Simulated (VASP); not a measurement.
# B2SbAs: single point with HSE06

Crystal: B2SbAs.

```
CELL_PARAMETERS angstrom
3.54706 0.00000 0.00000
0.00000 3.54706 0.00000
0.00000 0.00000 5.03423
ATOMIC_POSITIONS crystal
As 0.00000 0.00000 0.00000
B 0.00000 0.50000 0.76989
B 0.50000 0.00000 0.23011
Sb 0.50000 0.50000 0.50000
```

- Program: VASP 6.6.1
- Task: single point
- Functional: HSE06
- Potentials or basis: VASP PAW PBE potentials, release 64 (As, B, Sb)
- Cutoff: 420 eV
- k mesh: 4 × 4 × 2
- Occupations: gaussian, width 0.01 eV
- Spin: no spin polarisation
- Dipole correction: no
- Grid for exact exchange (PRECFOCK): Normal
- Further INCAR settings: ALGO = Normal; EDIFF = 1e-06; NBANDS = 16
- Share of exact exchange: 0.25
- Screening parameter: 0.2079 1/Å

```
Pressure               : -1.6 GPa
Largest force          : 0.014 eV/Å
Band gap on the k mesh : 1.51 eV
```

Forces in eV/Å, atoms in the order of the input:
```
As   0.000  0.000  0.000
B    0.000  0.000 -0.014
B    0.000  0.000  0.014
Sb   0.000  0.000  0.000
```

Stress tensor (GPa, compression positive):
```
-1.06  0.00  0.00
 0.00 -1.06  0.00
 0.00  0.00 -2.62
```

Levels at points of the mesh, in eV from the valence-band top:
| k point | band 4 | band 5 | band 6 | band 7 | band 8 | band 9 | band 10 | band 11 | band 12 | band 13 |
| --- | --- | --- | --- | --- | --- | --- | --- | --- | --- | --- |
| (0.00, 0.00, 0.00) | -4.41 | -4.41 | -0.09 | 0.00 | 0.00 | 1.51 | 1.82 | 3.80 | 3.80 | 3.86 |
| (0.50, 0.00, 0.00) | -6.86 | -5.29 | -5.29 | -2.78 | -1.47 | 3.15 | 4.53 | 6.28 | 6.47 | 6.77 |
| (0.50, 0.50, 0.00) | -9.32 | -4.65 | -4.29 | -4.29 | -3.87 | 1.55 | 1.55 | 1.96 | 2.03 | 11.14 |
| (0.00, 0.00, 0.50) | -4.20 | -3.47 | -3.47 | -2.22 | -2.22 | 1.86 | 1.98 | 4.43 | 5.15 | 7.46 |
| (0.50, 0.00, 0.50) | -9.22 | -2.70 | -2.08 | -1.86 | -1.26 | 2.18 | 3.45 | 4.76 | 5.19 | 5.33 |
| (0.50, 0.50, 0.50) | -8.90 | -5.68 | -5.68 | -5.45 | -5.22 | 5.33 | 5.33 | 6.06 | 6.48 | 6.63 |

It took 4.5 min on 1 thread of Intel(R) Xeon(R) Processor (Emerald Rapids) (shared host), peak memory 0.26 GiB.

Caveat: the k points lie up to 0.62 Å⁻¹ apart; the PAW data sets were made with another functional, which shifts forces and pressure a little; spin-orbit coupling is left out, which moves the levels of the heavy elements. A k mesh can miss the band edges.
